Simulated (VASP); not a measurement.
# LaO2F2 (I4/mmm) in VASP: notebook

The runs below take LaO2F2 through single point, relaxation of cell and atoms, with PBE.

Everything below comes from runs of VASP 6.6.1. Logs are shortened: lines on timing, memory, paths and dates and some standing lists are left out, and cuts for length are marked.

### 1 The cell of the first run

The structure is tetragonal, space group I4/mmm (No. 139). The conventional cell has a = 4.424 Å, b = 4.424 Å, c = 6.890 Å, α = 90.00°, β = 90.00°, γ = 90.00°. La (site symmetry 4/mmm) has 2 F at 2.25 Å and 8 O at 2.80 Å within 3.0 Å. Within 3.0 Å of O (site symmetry -4m2) lie 4 F at 2.27 Å and 4 La at 2.80 Å. F (site symmetry 4mm) has 1 La at 2.25 Å and 4 O at 2.27 Å and 1 F at 2.39 Å within 3.0 Å.

The cell was generated, and may not be a known phase.

### 2 Single point, PBE

File INCAR:

```
SYSTEM = LaO2F2
PREC     = Accurate       ! precision mode
ENCUT    = 520            ! plane-wave cutoff, eV
EDIFF    = 1E-6           ! SCF threshold, eV
ISMEAR   = 0              ! smearing method
SIGMA    = 0.1            ! smearing width, eV
LREAL    = .FALSE.        ! projectors in reciprocal space
LASPH    = .TRUE.         ! aspherical terms in the spheres
NELM     = 60             ! most SCF steps
ALGO     = Normal         ! electronic algorithm
ISIF     = 2              ! what is computed and relaxed
LWAVE    = .FALSE.        ! write WAVECAR
LCHARG   = .FALSE.        ! write CHGCAR
GGA      = PE             ! functional
NBANDS   = 26             ! bands
```

File KPOINTS:

```
Automatic mesh
0
G
  12 12 12
  0 0 0
```

File POSCAR:

```
LaO2F2
1.0
   -2.2117766549      2.2117766549      3.4451224655
    2.2117766549     -2.2117766549      3.4451224655
    2.2117766549      2.2117766549     -3.4451224655
La O F
1 2 2
Direct
    0.0000000000      0.0000000000      0.0000000000
    0.2500000000      0.7500000000      0.5000000000
    0.7500000000      0.2500000000      0.5000000000
    0.6733213726      0.6733213726      0.0000000000
    0.3266786274      0.3266786274      0.0000000000
```

Potentials or basis: VASP PAW PBE potentials, release 64 (La, O, F).

Started as:

```bash
$ cat potpaw_PBE.64/La/POTCAR potpaw_PBE.64/O/POTCAR potpaw_PBE.64/F/POTCAR > POTCAR
$ mpirun -np 1 vasp_std > vasp.out
```

OUTCAR:

```text
SYSTEM = LaO2F2
   PREC = Accurate
   ENCUT = 520
   EDIFF = 1E-6
   ISMEAR = 0
   LREAL = .FALSE.
   LASPH = .TRUE.
   NELM = 60
   ISIF = 2
   GGA = PE

 ion  position               nearest neighbor table
   1  0.000  0.000  0.000-   4 2.25   5 2.25   2 2.80   3 2.80   3 2.80   2 2.80   2 2.80   3 2.80
                             3 2.80   2 2.80
   2  0.250  0.750  0.500-   1 2.80   1 2.80   1 2.80   1 2.80
   3  0.750  0.250  0.500-   1 2.80   1 2.80   1 2.80   1 2.80
   4  0.673  0.673  0.000-   1 2.25
   5  0.327  0.327  0.000-   1 2.25

  LATTYP: Found a body centered tetragonal cell.
 ALAT       =     4.4235533098
 C/A-ratio  =     1.5576267422

  Lattice vectors:

 A1 = (  -2.2117766549,   2.2117766549,   3.4451224655)
 A2 = (   2.2117766549,  -2.2117766549,   3.4451224655)
 A3 = (   2.2117766549,   2.2117766549,  -3.4451224655)

Analysis of symmetry for initial positions (statically):
=====================================================================
 Subroutine PRICEL returns:
 Original cell was already a primitive cell.

 Routine SETGRP: Setting up the symmetry group for a
 body centered tetragonal supercell.

 Subroutine GETGRP returns: Found 16 space group operations
 (whereof 16 operations were pure point group operations)
 out of a pool of 16 trial point group operations.

The static configuration has the point symmetry D_4h.

Analysis of symmetry for dynamics (positions and initial velocities):
=====================================================================
 Subroutine PRICEL returns:
 Original cell was already a primitive cell.

 Routine SETGRP: Setting up the symmetry group for a
 body centered tetragonal supercell.

 Subroutine GETGRP returns: Found 16 space group operations
 (whereof 16 operations were pure point group operations)
 out of a pool of 16 trial point group operations.

The dynamic configuration has the point symmetry D_4h.

 Subroutine INISYM returns: Found 16 space group operations
 (whereof 16 operations are pure point group operations),
 and found     1 'primitive' translations

----------------------------------------------------------------------------------------

[... 88 lines left out ...]
 SYSTEM =  LaO2F2
   PREC   = accura    normal or accurate (medium, high low for compatibility)
   ISTART =      0    job   : 0-new  1-cont  2-samecut
   ICHARG =      2    charge: 1-file 2-atom 10-const
   ISPIN  =      1    spin polarized calculation?
   LNONCOLLINEAR =      F non collinear calculations
   LSORBIT =      F    spin-orbit coupling
   LASPH  =      T    aspherical Exc in radial PAW
   ENCUT  =  520.0 eV  38.22 Ry    6.18 a.u.   8.65  8.65  8.65*2*pi/ulx,y,z
   NELM   =     60;   NELMIN=  2; NELMDL= -5     # of ELM steps
   EDIFF  = 0.1E-05   stopping-criterion for ELM
   LREAL  =      F    real-space projection
[... 7 lines left out ...]
   TEBEG  =    0.0;   TEEND  =   0.0 temperature during run
   PSTRESS=    0.0 pullay stress
   NELECT =      37.0000    total number of electrons
   NUPDOWN=      -1.0000    fix difference up-down
   EMIN   =  10.00;   EMAX   =-10.00  energy-range for DOS
   EFERMI =   0.00;   METHOD = LEGACY
   ISMEAR =     0;   SIGMA  =   0.10  broadening in eV -4-tet -1-fermi 0-gaus
   EFERMI_NEDOS =   21; number of points for ismear=-14 and -15
   IALGO  =     38    algorithm
   IMIX   =      4    mixing-type and parameters
     AMIX     =   0.40;   BMIX     =  1.00
     AMIX_MAG =   1.60;   BMIX_MAG =  1.00
  volume/ion in A,a.u.               =      13.48        90.99
  Fermi-wavevector in a.u.,A,eV,Ry     =   1.340375  2.532942 24.444299  1.796605
  Thomas-Fermi vector in A             =   2.468693
   LORBIT       =      0    0 simple, 1 ext, 2 COOP (PROOUT), +10 PAW based schemes
   GGA     = PE    functional components
   LHFCALC =     F    Hartree Fock is set to
   AEXX    =    0.0000 exact exchange contribution
   IVDW    =     0    specifies the selected vdW correction
   LEPSILON=     F    determine dielectric tensor
   LRPA    =     F    only Hartree local field effects (RPA)
 non-spin polarized calculation
 Gauss-broadening in eV      SIGMA  =   0.10
  energy-cutoff  :      520.00
  volume of cell :       67.41
 maximum number of plane-waves:      1841
   NGX = 17   NGY = 17   NGZ = 17

 number of electron      37.0000009 magnetization

 Free energy of the ion-electron system (eV)
  ---------------------------------------------------
  ext. energy  EPLUGINS =         0.00000000
  ---------------------------------------------------
  free energy    TOTEN  =       -25.70072972 eV

  energy without entropy =      -25.66715848  energy(sigma->0) =      -25.68394410

 E-fermi :   3.4879     XC(G=0): -10.2901

 val. band max:        3.4842779764   @ k =   0.4167   0.0833   0.0833
 cond. band min:       3.4891140160   @ k =   0.5000   0.1667  -0.0000
 fundamental gap:      0.0048360396
 Fermi energy:         3.4879030170

 k-point     1 :       0.0000    0.0000    0.0000
  band No.  band energies     occupation
      1     -27.2363      2.00000
      2     -18.8373      2.00000
      3     -18.6530      2.00000
      4     -12.2708      2.00000
      5     -12.2026      2.00000
      6     -10.7058      2.00000
[... 685 lines left out ...]
     25       7.8616      0.00000
     26       7.8719      0.00000

 [... further k-points ...]

------------------------ aborting loop because EDIFF is reached ----------------------------------------

  FORCE on cell =-STRESS in cart. coord.  units (eV):
  Direction    XX          YY          ZZ          XY          YZ          ZX
  --------------------------------------------------------------------------------------
  -------------------------------------------------------------------------------------
  Total       -0.1653494     -0.1653494     -0.1517605      0.0000000      0.0000000     -0.0000000
  in kB       -3.9297591     -3.9297591     -3.6067999      0.0000000      0.0000000     -0.0000000
  external PRESSURE =      -3.8221060 kB  Pullay stress =       0.0000000 kB

 VOLUME and BASIS-vectors are now :
 -----------------------------------------------------------------------------
  energy-cutoff  :      520.00
  volume of cell :       67.41
      direct lattice vectors                 reciprocal lattice vectors
    -2.211776655  2.211776655  3.445122465     0.000000000  0.226062608  0.145132722
     2.211776655 -2.211776655  3.445122465     0.226062608  0.000000000  0.145132722
     2.211776655  2.211776655 -3.445122465     0.226062608  0.226062608  0.000000000

 POSITION                                       TOTAL-FORCE (eV/Angst)
 -----------------------------------------------------------------------------------
      0.00000      0.00000      0.00000        -0.000000     -0.000000     -0.000000
      2.21178     -0.00000      1.72256        -0.000000     -0.000000     -0.000000
     -0.00000      2.21178      1.72256        -0.000000     -0.000000     -0.000000
      0.00000      0.00000      4.63935         0.000000      0.000000      0.002125
      0.00000      0.00000      2.25090         0.000000      0.000000     -0.002125
 -----------------------------------------------------------------------------------
    total drift:                                0.000000      0.000000     -0.000000

  FREE ENERGIE OF THE ION-ELECTRON SYSTEM (eV)
  ---------------------------------------------------
  free  energy   TOTEN  =       -25.7007297168 eV

  energy  without entropy=      -25.6671584828  energy(sigma->0) =      -25.68394410
```

stdout:

```text
POSCAR found type information on POSCAR LaO F
 POSCAR found :  3 types and       5 ions
 scaLAPACK will be used
 LDA part: xc-table for (Slater+PW92), standard interpolation
 POSCAR, INCAR and KPOINTS ok, starting setup
 FFT: planning ... GRIDC
 FFT: planning ... GRID_SOFT
 FFT: planning ... GRID
 WAVECAR not read
 entering main loop
```

Wall time 2 min (1 thread of Intel Xeon 6975P-C (Granite Rapids), shared host); peak memory 0.42 GiB.

What came out:

```
Free energy            : -25.7007 eV
Pressure               : -0.4 GPa
Band gap on the k mesh : zero (an odd number of electrons rules out a gap without spin polarisation)
```

Forces in eV/Å, atoms in the order of the input:
```
La   0.000  0.000  0.000
O    0.000  0.000  0.000
O    0.000  0.000  0.000
F    0.000  0.000  0.002
F    0.000  0.000 -0.002
```

Caveat: spin-orbit coupling is left out, which moves the levels of the heavy elements; an odd number of electrons without spin polarisation forces a metal; a magnetic or distorted state may lie lower.

### 3 Relaxation of cell and atoms, PBE

This run uses another cell than the first one, of 13.46 Å³/atom.

File INCAR:

```
ALGO = Normal
EDIFF = 1E-6
EDIFFG = -0.01
ENCUT = 600
GGA = PE
IBRION = 2
ISIF = 3
ISMEAR = 0
LASPH = True
LCHARG = False
LREAL = False
LWAVE = False
NELM = 80
NSW = 100
PREC = Accurate
SIGMA = 0.1
```

File KPOINTS:

```
k-points
0
Gamma
  12 12 12
```

File POSCAR:

```
LaO2F2
1.0
   -2.2096350089      2.2096350089      3.4448124765
    2.2096350089     -2.2096350089      3.4448124765
    2.2096350089      2.2096350089     -3.4448124765
La O F
1 2 2
Direct
    0.0000000000      0.0000000000      0.0000000000
    0.2500000000      0.7500000000      0.5000000000
    0.7500000000      0.2500000000      0.5000000000
    0.6730232472      0.6730232472      0.0000000000
    0.3269767528      0.3269767528      0.0000000000
```

Potentials or basis: VASP PAW PBE potentials, release 64 (La, O, F).

Started as:

```bash
$ cat potpaw_PBE.64/La/POTCAR potpaw_PBE.64/O/POTCAR potpaw_PBE.64/F/POTCAR > POTCAR
$ mpirun -np 1 vasp_std > vasp.out
```

Wall time 6.4 min (1 thread of Intel Xeon 6975P-C (Granite Rapids), shared host); peak memory 0.5 GiB.

Results (log left out):

```
Free energy                           : -25.7055 eV
Relaxed volume                        : 13.41 Å³/atom
Relaxed cell                          : a = 4.646 Å, b = 4.646 Å, c = 4.646 Å, α = 123.28°, β = 123.28°, γ = 84.41°
Space group after relaxing (to 0.1 Å) : I4/mmm (No. 139)
Energy gained by relaxing             : 0.1 meV/atom
Ionic steps                           : 5
Pressure after relaxing               : 0.0 GPa
Largest force after relaxing          : 0.006 eV/Å
Band gap on the k mesh                : zero (an odd number of electrons rules out a gap without spin polarisation)
```

Forces on the atoms (eV/Å):
```
La   0.000  0.000  0.000
O    0.000  0.000  0.000
O    0.000  0.000  0.000
F    0.000  0.000 -0.006
F    0.000  0.000  0.006
```

Step by step:
```csv
step,energy change (eV),largest force (eV/Å),pressure (GPa),volume (Å³)
1,0.0000,0.0258,-0.38,67.28
2,-0.0002,0.0384,0.15,66.97
3,-0.0003,0.0142,-0.03,67.08
4,-0.0003,0.0130,-0.04,67.09
5,-0.0003,0.0060,-0.03,67.03
```

Final structure:
```yaml
crystal:
  lattice:
    - [-2.20681, 2.20681, 3.44107]
    - [2.20681, -2.20681, 3.44107]
    - [2.20681, 2.20681, -3.44107]
  atoms:
    - { symbol: La, position: [0.00000, 0.00000, 0.00000] }
    - { symbol: O, position: [0.25000, 0.75000, 0.50000] }
    - { symbol: O, position: [0.75000, 0.25000, 0.50000] }
    - { symbol: F, position: [0.67307, 0.67307, 0.00000] }
    - { symbol: F, position: [0.32693, 0.32693, 0.00000] }
```

Levels at points of the mesh, in eV from the Fermi level:
```
           k point  band 14  band 15  band 16  band 17  band 18  band 19  band 20  band 21  band 22
(0.00, 0.00, 0.00)    -2.19    -1.96    -0.72     0.28     0.28     0.35     0.35     4.20     4.20
(0.50, 0.00, 0.00)    -3.24    -1.68    -1.08    -0.82    -0.71     0.12     0.40     4.14     4.18
(0.50, 0.50, 0.00)    -2.09    -1.72    -1.29    -1.03    -0.89    -0.80    -0.73     4.12     4.23
(0.50, 0.50, 0.50)    -2.09    -1.89    -0.81     0.17     0.17     0.49     0.49     4.11     4.12
```

Caveat: spin-orbit coupling is left out, which moves the levels of the heavy elements; an odd number of electrons without spin polarisation forces a metal; a magnetic or distorted state may lie lower.
